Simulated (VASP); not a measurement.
Set up this calculation in VASP 6.6.1, as the native input.

| Quantity | Value |
| --- | --- |
| Task | single point |
| Functional | PBE |
| Potentials or basis | VASP PAW PBE potentials, release 64 (La, O, F) |
| Cutoff | 520 eV |
| k mesh | 6 × 6 × 6 |
| Occupations | gaussian, width 0.1 eV |
| Spin | no spin polarisation |
| Dipole correction | no |
| Further INCAR settings | ALGO = Normal; EDIFF = 1e-07; NBANDS = 26 |

The structure of LaO2F2 lies in POSCAR:

```
LaO2F2
1.0
    1.9694646241     -6.6140543781      0.0000000000
    1.9694646241      6.6140543781      0.0000000000
    0.0000000000      0.0000000000      3.8953959703
La O F
1 2 2
Direct
    0.0000000000      0.0000000000      0.0000000000
    0.5526978389      0.4473021611      0.5000000000
    0.4473021611      0.5526978389      0.5000000000
    0.8421883218      0.1578116782      0.0000000000
    0.1578116782      0.8421883218      0.0000000000
```

The cell was generated, and may not be a known phase.

These files were run (other wordings do the same):

INCAR

```
ALGO = Normal
EDIFF = 1E-7
ENCUT = 520
GGA = PE
ISIF = 2
ISMEAR = 0
LASPH = T
LCHARG = T
LELF = T
LREAL = F
LVHAR = T
LWAVE = F
NBANDS = 26
NELM = 60
PREC = Accurate
SIGMA = 0.1
```

KPOINTS

```
k-points
0
Gamma
  6 6 6
```

Potentials or basis: VASP PAW PBE potentials, release 64 (La, O, F).

Launch:

```console
$ cat potpaw_PBE.64/La/POTCAR potpaw_PBE.64/O/POTCAR potpaw_PBE.64/F/POTCAR > POTCAR
$ mpirun -np 1 vasp_std > vasp.out
```

It gave:

```json
{"Pressure": "0.2 GPa", "Largest force": "0.383 eV/Å", "Band gap on the k mesh": "zero (an odd number of electrons rules out a gap without spin polarisation)"}
```

Caveat: spin-orbit coupling is left out, which moves the levels of the heavy elements; an odd number of electrons without spin polarisation forces a metal; a magnetic or distorted state may lie lower.

It took 2.5 min on 1 thread of Intel(R) Xeon(R) 6975P-C (Granite Rapids) (shared host), peak memory 0.37 GiB.
